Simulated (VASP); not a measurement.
Input of a VASP 6.6.1 run:

INCAR

```
PREC = Accurate
ENCUT = 520
EDIFF = 1E-7
ISMEAR = 0
SIGMA = 0.1
LREAL = False
LASPH = True
NELM = 100
ALGO = Normal
ISIF = 2
LWAVE = False
LCHARG = False
GGA = PE
NBANDS = 55
```

File KPOINTS:

```
regular mesh
0
Gamma
  12 12 4
```

Contents of POSCAR:

```
Zn7O
1.0
    4.5619419827      0.0000000000      0.0000000000
   -2.2809709913      3.9507576476      0.0000000000
    0.0000000000      0.0000000000      7.4587898447
Zn O
7 1
Direct
    0.6580897711      0.0000000000      0.2901187153
    0.0000000000      0.6580897711      0.2901187153
    0.3419102289      0.3419102289      0.2901187153
    0.0000000000      0.3419102289      0.7098812847
    0.3419102289      0.0000000000      0.7098812847
    0.6580897711      0.6580897711      0.7098812847
    0.0000000000      0.0000000000      0.0000000000
    0.0000000000      0.0000000000      0.5000000000
```

Potentials or basis: VASP PAW PBE potentials, release 64 (Zn, O).

Command:

```bash
$ cat potpaw_PBE.64/Zn/POTCAR potpaw_PBE.64/O/POTCAR > POTCAR
$ mpirun -np 1 vasp_std > vasp.out
```

(1) What does it give for the pressure?

(2) What does it give for the band gap on the k mesh?

(3) Predict the largest force.

Answers

(1) 0.3 GPa.

(2) zero (bands 45 and 46 overlap by 2.45 eV).

(3) 0.018 eV/Å.

Time and hardware: the PBE single point behind this (8 atoms in its input) took 5.5 min of wall time on one MPI rank of Intel Xeon 6975P-C (Granite Rapids). The host was shared with other jobs.
